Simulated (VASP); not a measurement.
AlFe, 2 atoms in the cell. The structure is cubic, space group Pm-3m (No. 221). Conventional cell: a = 2.844 Å, b = 2.844 Å, c = 2.844 Å, α = 90.00°, β = 90.00°, γ = 90.00°. Fe (site symmetry m-3m) has 8 Al at 2.46 Å and 6 Fe at 2.84 Å within 3.3 Å. Al (site symmetry m-3m) has 8 Fe at 2.46 Å and 6 Al at 2.84 Å within 3.3 Å. 

- Program: VASP 6.6.1
- Task: single point
- Functional: PBEsol
- Potentials or basis: VASP PAW PBE potentials, release 64 (Fe, Al)
- Cutoff: 520 eV
- k mesh: 9 × 9 × 9
- Occupations: fermi-dirac, width 0.05 eV
- Spin: collinear spin, ferromagnetic start
- Starting moments: [3.0, 0.0] μB
- Dipole correction: no
- Further INCAR settings: ALGO = Normal; EDIFF = 1e-07; NBANDS = 16

Potentials or basis: VASP PAW PBE potentials, release 64 (Fe, Al).

The run is started by

```bash
$ cat potpaw_PBE.64/Fe/POTCAR potpaw_PBE.64/Al/POTCAR > POTCAR
$ mpirun -np 1 vasp_std > vasp.out
```

Hardware: 1 thread of Intel(R) Xeon(R) 6975P-C (Granite Rapids), with other jobs on the host.

Estimate the wall time of this run.

Wall time 10 s on 1 thread of Intel(R) Xeon(R) 6975P-C (Granite Rapids) (shared host), peak memory 0.16 GiB. Counts: scf iterations 16, k points 35.
